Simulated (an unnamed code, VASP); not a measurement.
# Two plane-wave programs on Bi

```
CELL_PARAMETERS angstrom
1.43739 -0.82988 4.63682
0.00000 1.65976 4.63682
-1.43739 -0.82988 4.63682
ATOMIC_POSITIONS crystal
Bi 0.25000 0.25000 0.25000
Bi 0.75000 0.75000 0.75000
```

Change from the starting cell: volume scaled by 0.45, PAW files, core large.

Alike in both runs: task single point; functional PBE; k mesh 11 × 11 × 11; occupations fermi-dirac, width 0.05 eV; no spin polarisation.

|  | VASP | unnamed code |
| --- | --- | --- |
| version | VASP 6.6.1 | unnamed code |
| potentials or method | VASP PAW PBE potentials, release 64 (Bi_d) | PAW with other files of the unnamed code's library (core large), scalar-relativistic |
| plane-wave cutoff (eV) | 520 | 420 |
| valence electrons in the cell | 30 | 30 |

|  | VASP | unnamed code | unnamed code less VASP |
| --- | --- | --- | --- |
| pressure (GPa) | 152.5 | 152.5 | +0.03 |

Both programs put the cell under a high pressure, so it lies far from rest at this level. The unnamed code's warnings: datasets by core.

Spin-orbit coupling is off throughout. Noted on VASP's run: the cell as given lies far from equilibrium.

Cost of the runs:

|  | VASP | unnamed code |
| --- | --- | --- |
| wall time | not given | 4.6 s |
| run on | 1 core | 1 thread |
| processor | AMD EPYC 7R13 | Arm Neoverse V2 |
| launch command | `mpirun -np 1 vasp_std > vasp.out` | `dft run input.yaml --threads 1 --pin off --max-ram 2048MiB --backend cpu --events-out ev --progress --plain --runs-dir out` |

Each time is that of a single run on a host shared with other jobs, which can slow it. A run may also have computed things that aren't shown. The unnamed code was a development build. These times show the scale of the cost.
